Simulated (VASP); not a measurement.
# Au (Pm-3m) in VASP: single point with r2SCAN

Aim: the single point of Au with r2SCAN.

All numbers are computed with VASP 6.6.1; they aren't measurements. Logs are shortened: lines on timing, memory, paths and dates and some standing lists are left out, and cuts for length are marked.

**1. The cell of the first run**

The structure is cubic, space group Pm-3m (No. 221). Conventional cell: a = 2.718 Å, b = 2.718 Å, c = 2.718 Å, α = 90.00°, β = 90.00°, γ = 90.00°. Within 3.6 Å of Au (site symmetry m-3m) lie 6 Au at 2.72 Å.

This isn't the form of Au at room conditions, which is fcc.

**2. Single point, r2SCAN**

Contents of POSCAR:

```
Au
1.0
    2.7181670990      0.0000000000      0.0000000000
    0.0000000000      2.7181670990      0.0000000000
    0.0000000000      0.0000000000      2.7181670990
Au
1
Direct
    0.0000000000      0.0000000000      0.0000000000
```

Contents of INCAR.step1:

```
SYSTEM = Au
PREC     = Accurate       ! precision mode
ENCUT    = 550            ! plane-wave cutoff, eV
ISMEAR   = -1             ! smearing method
SIGMA    = 0.1            ! smearing width, eV
LREAL    = .FALSE.        ! projectors in reciprocal space
LASPH    = .TRUE.         ! aspherical terms in the spheres
NELM     = 120            ! most SCF steps
NBANDS   = 12             ! bands
GGA      = PE             ! functional
ALGO     = Normal         ! electronic algorithm
EDIFF    = 1E-5           ! SCF threshold, eV
LWAVE    = .TRUE.         ! write WAVECAR
LCHARG   = .FALSE.        ! write CHGCAR
GGA_COMPAT= .FALSE.
```

Contents of INCAR.step2:

```
SYSTEM = Au
PREC     = Accurate       ! precision mode
ENCUT    = 550            ! plane-wave cutoff, eV
EDIFF    = 1E-6           ! SCF threshold, eV
ISMEAR   = -1             ! smearing method
SIGMA    = 0.1            ! smearing width, eV
LREAL    = .FALSE.        ! projectors in reciprocal space
LASPH    = .TRUE.         ! aspherical terms in the spheres
NELM     = 120            ! most SCF steps
ALGO     = Normal         ! electronic algorithm
ISIF     = 2              ! what is computed and relaxed
LWAVE    = .FALSE.        ! write WAVECAR
LCHARG   = .FALSE.        ! write CHGCAR
METAGGA  = R2SCAN         ! meta-GGA
LMIXTAU  = .TRUE.       
NBANDS   = 12             ! bands
ISTART   = 1            
GGA_COMPAT= .FALSE.
```

Contents of KPOINTS:

```
Automatic mesh
0
G
  7 7 7
  0 0 0
```

Potentials or basis: VASP PAW PBE potentials, release 64 (Au).

The run is started by

```sh
cat potpaw_PBE.64/Au/POTCAR > POTCAR
cp INCAR.step1 INCAR
mpirun -np 1 vasp_std > vasp.out
cp INCAR.step2 INCAR
mpirun -np 1 vasp_std > vasp.out
```

OUTCAR:

```text
SYSTEM = Au
   PREC = Accurate
   ENCUT = 550
   EDIFF = 1E-6
   ISMEAR = -1
   LREAL = .FALSE.
   LASPH = .TRUE.
   NELM = 120
   ISIF = 2
   METAGGA = R2SCAN
   ISTART = 1

 ion  position               nearest neighbor table
   1  0.000  0.000  0.000-

  LATTYP: Found a simple cubic cell.
 ALAT       =     2.7181670990

  Lattice vectors:

 A1 = (   2.7181670990,   0.0000000000,   0.0000000000)
 A2 = (   0.0000000000,   2.7181670990,   0.0000000000)
 A3 = (   0.0000000000,   0.0000000000,   2.7181670990)

Analysis of symmetry for initial positions (statically):
=====================================================================
 Subroutine PRICEL returns:
 Original cell was already a primitive cell.

 Routine SETGRP: Setting up the symmetry group for a
 simple cubic supercell.

 Subroutine GETGRP returns: Found 48 space group operations
 (whereof 48 operations were pure point group operations)
 out of a pool of 48 trial point group operations.

The static configuration has the point symmetry O_h .

Analysis of symmetry for dynamics (positions and initial velocities):
=====================================================================
 Subroutine PRICEL returns:
 Original cell was already a primitive cell.

 Routine SETGRP: Setting up the symmetry group for a
 simple cubic supercell.

 Subroutine GETGRP returns: Found 48 space group operations
 (whereof 48 operations were pure point group operations)
 out of a pool of 48 trial point group operations.

The dynamic configuration has the point symmetry O_h .

 Subroutine INISYM returns: Found 48 space group operations
 (whereof 48 operations are pure point group operations),
 and found     1 'primitive' translations

----------------------------------------------------------------------------------------

                                     Primitive cell

  volume of cell :      20.0830

  direct lattice vectors                    reciprocal lattice vectors
     2.718167099  0.000000000  0.000000000     0.367894969  0.000000000  0.000000000
     0.000000000  2.718167099  0.000000000     0.000000000  0.367894969  0.000000000
     0.000000000  0.000000000  2.718167099     0.000000000  0.000000000  0.367894969

  length of vectors
     2.718167099  2.718167099  2.718167099     0.367894969  0.367894969  0.367894969

  position of ions in fractional coordinates (direct lattice)
     0.000000000  0.000000000  0.000000000

  ion indices of the primitive-cell ions
   primitive index   ion index
                 1           1

----------------------------------------------------------------------------------------

 KPOINTS: Automatic mesh

Automatic generation of k-mesh.
 Grid dimensions read from file:
 generate k-points for:    7    7    7

 Generating k-lattice:

  Cartesian coordinates                     Fractional coordinates (reciprocal lattice)
     0.052556424  0.000000000  0.000000000     0.142857143  0.000000000  0.000000000
     0.000000000  0.052556424  0.000000000     0.000000000  0.142857143  0.000000000
     0.000000000  0.000000000  0.052556424     0.000000000  0.000000000  0.142857143

  Length of vectors
     0.052556424  0.052556424  0.052556424

  Shift w.r.t. Gamma in fractional coordinates (k-lattice)
     0.000000000  0.000000000  0.000000000

 Subroutine IBZKPT returns following result:
 ===========================================

 Found     20 irreducible k-points:

 Following reciprocal coordinates:
            Coordinates               Weight
  0.000000  0.000000  0.000000      1.000000
  0.142857  0.000000  0.000000      6.000000
  0.285714  0.000000  0.000000      6.000000
  0.428571  0.000000  0.000000      6.000000
  0.142857  0.142857  0.000000     12.000000
  0.285714  0.142857  0.000000     24.000000
[... 12 lines left out ...]
  0.428571  0.428571  0.285714     24.000000
  0.428571  0.428571  0.428571      8.000000
   k-points           NKPTS =     20   k-points in BZ     NKDIM =     20   number of bands    NBANDS=     12
   number of dos      NEDOS =    301   number of ions     NIONS =      1
   total plane-waves  NPLWV =  13824
   dimension x,y,z NGX =    24 NGY =   24 NGZ =   24
   dimension x,y,z NGXF=    48 NGYF=   48 NGZF=   48
   ions per type =               1
   NGX,Y,Z   is equivalent  to a cutoff of  14.68, 14.68, 14.68 a.u.
   NGXF,Y,Z  is equivalent  to a cutoff of  29.36, 29.36, 29.36 a.u.
 SYSTEM =  Au
   PREC   = accura    normal or accurate (medium, high low for compatibility)
   ISTART =      1    job   : 0-new  1-cont  2-samecut
   ICHARG =      0    charge: 1-file 2-atom 10-const
   ISPIN  =      1    spin polarized calculation?
   LNONCOLLINEAR =      F non collinear calculations
   LSORBIT =      F    spin-orbit coupling
   LASPH  =      T    aspherical Exc in radial PAW
   ENCUT  =  550.0 eV  40.42 Ry    6.36 a.u.   5.20  5.20  5.20*2*pi/ulx,y,z
   NELM   =    120;   NELMIN=  2; NELMDL=  0     # of ELM steps
   EDIFF  = 0.1E-05   stopping-criterion for ELM
   LREAL  =      F    real-space projection
   EDIFFG = 0.1E-04   stopping-criterion for IOM
   NSW    =      0    number of steps for IOM
   IBRION =     -1    ionic relax: 0-MD 1-quasi-New 2-CG
   NFREE  =      0    steps in history (QN), initial steepest desc. (CG)
   ISIF   =      2    stress and relaxation
   ISYM   =      2    0-nonsym 1-usesym 2-fastsym
   POTIM  = 0.5000    time-step for ionic-motion
   TEBEG  =    0.0;   TEEND  =   0.0 temperature during run
   PSTRESS=    0.0 pullay stress
   NELECT =      11.0000    total number of electrons
   NUPDOWN=      -1.0000    fix difference up-down
   EMIN   =  10.00;   EMAX   =-10.00  energy-range for DOS
   EFERMI =   0.00;   METHOD = LEGACY
   ISMEAR =    -1;   SIGMA  =   0.10  broadening in eV -4-tet -1-fermi 0-gaus
   EFERMI_NEDOS =   21; number of points for ismear=-14 and -15
   IALGO  =     38    algorithm
   IMIX   =      4    mixing-type and parameters
     AMIX     =   0.40;   BMIX     =  1.00
     AMIX_MAG =   1.60;   BMIX_MAG =  1.00
  volume/ion in A,a.u.               =      20.08       135.53
  Fermi-wavevector in a.u.,A,eV,Ry     =   1.339459  2.531211 24.410915  1.794152
  Thomas-Fermi vector in A             =   2.467850
   LORBIT       =      0    0 simple, 1 ext, 2 COOP (PROOUT), +10 PAW based schemes
   METAGGA = R2SCAN    functional components
   LHFCALC =     F    Hartree Fock is set to
   AEXX    =    0.0000 exact exchange contribution
   IVDW    =     0    specifies the selected vdW correction
   LEPSILON=     F    determine dielectric tensor
   LRPA    =     F    only Hartree local field effects (RPA)
 non-spin polarized calculation
  energy-cutoff  :      550.00
  volume of cell :       20.08
 maximum number of plane-waves:       619
 NGX is ok and might be reduce to    24

 number of electron      11.0000002 magnetization

 Free energy of the ion-electron system (eV)
  ---------------------------------------------------
  ext. energy  EPLUGINS =         0.00000000
  ---------------------------------------------------
  free energy    TOTEN  =       -50.38891932 eV

  energy without entropy =      -50.37846085  energy(sigma->0) =      -50.38369008

 E-fermi :   6.6991     XC(G=0): -12.3854

 val. band max:        6.6288570652   @ k =   0.4286   0.1429   0.1429
 cond. band min:       7.0877309686   @ k =   0.4286   0.2857   0.0000
 fundamental gap:      0.4588739033
 Fermi energy:         6.6990560844

 k-point     1 :       0.0000    0.0000    0.0000
  band No.  band energies     occupation
      1      -1.6570      2.00000
      2       0.4216      2.00000
      3       0.4216      2.00000
      4       4.9114      2.00000
      5       4.9114      2.00000
      6       4.9114      2.00000
      7      21.1708      0.00000
      8      21.1708      0.00000
      9      21.1708      0.00000
     10      26.3376      0.00000
     11      28.9287      0.00000
     12      28.9287      0.00000

 k-point     2 :       0.1429    0.0000    0.0000
  band No.  band energies     occupation
      1      -1.1695      2.00000
      2       0.4979      2.00000
      3       0.8695      2.00000
      4       4.5815      2.00000
      5       4.5815      2.00000
      6       4.9387      2.00000
      7      18.0623      0.00000
      8      22.0028      0.00000
      9      22.0028      0.00000
     10      27.3703      0.00000
     11      27.4579      0.00000
     12      31.6355      0.00000

 k-point     3 :       0.2857    0.0000    0.0000
  band No.  band energies     occupation
      1      -0.2453      2.00000
      2       0.6742      2.00000
      3       2.5008      2.00000
      4       3.9110      2.00000
      5       3.9110      2.00000
      6       5.0006      2.00000
      7      13.6986      0.00000
      8      24.0489      0.00000
      9      24.0489      0.00000
     10      25.2776      0.00000
     11      27.1684      0.00000
     12      34.6018      0.00000
[... 226 lines left out ...]
 k-point    19 :       0.4286    0.4286    0.2857
  band No.  band energies     occupation
      1       1.0664      2.00000
      2       1.9803      2.00000
      3       2.0390      2.00000
      4       3.8858      2.00000
      5       5.7401      1.99986
      6      10.8216      0.00000
      7      14.2527      0.00000
      8      16.1827      0.00000
      9      18.6898      0.00000
     10      23.5723      0.00000
     11      25.4785      0.00000
     12      26.0620      0.00000

 k-point    20 :       0.4286    0.4286    0.4286
  band No.  band energies     occupation
      1       1.2534      2.00000
      2       1.3754      2.00000
      3       1.3754      2.00000
      4       5.8043      1.99974
      5       5.8043      1.99974
      6      12.8215      0.00000
      7      15.9533      0.00000
      8      15.9533      0.00000
      9      17.5531      0.00000
     10      21.3703      0.00000
     11      24.2949      0.00000
     12      24.2949      0.00000

------------------------ aborting loop because EDIFF is reached ----------------------------------------

  FORCE on cell =-STRESS in cart. coord.  units (eV):
  Direction    XX          YY          ZZ          XY          YZ          ZX
  --------------------------------------------------------------------------------------
  -------------------------------------------------------------------------------------
  Total        0.0356796      0.0356796      0.0356796     -0.0000000      0.0000000     -0.0000000
  in kB        2.8464430      2.8464430      2.8464430     -0.0000000      0.0000000     -0.0000000
  external PRESSURE =       2.8464430 kB  Pullay stress =       0.0000000 kB

 VOLUME and BASIS-vectors are now :
 -----------------------------------------------------------------------------
  energy-cutoff  :      550.00
  volume of cell :       20.08
      direct lattice vectors                 reciprocal lattice vectors
     2.718167099  0.000000000  0.000000000     0.367894969  0.000000000  0.000000000
     0.000000000  2.718167099  0.000000000     0.000000000  0.367894969  0.000000000
     0.000000000  0.000000000  2.718167099     0.000000000  0.000000000  0.367894969

 POSITION                                       TOTAL-FORCE (eV/Angst)
 -----------------------------------------------------------------------------------
      0.00000      0.00000      0.00000         0.000000      0.000000      0.000000
 -----------------------------------------------------------------------------------
    total drift:                                0.000000      0.000000      0.000000

  FREE ENERGIE OF THE ION-ELECTRON SYSTEM (eV)
  ---------------------------------------------------
  free  energy   TOTEN  =       -50.3889193222 eV

  energy  without entropy=      -50.3784608465  energy(sigma->0) =      -50.38369008
```

Run time: 15 s. Hardware: 1 thread of Intel Xeon (Emerald Rapids), shared host; peak memory 0.14 GiB.

What came out:

```yaml
Free_energy: -50.3889 eV
Pressure: 0.3 GPa
Band_gap_on_the_k_mesh: zero (an odd number of electrons rules out a gap without spin polarisation)
```

Caveat: the PAW data sets were made with another functional, which shifts forces and pressure a little; spin-orbit coupling is left out, which moves the levels of the heavy elements.

The gap in the log of VASP goes by the Fermi energy; the results here count the filled bands.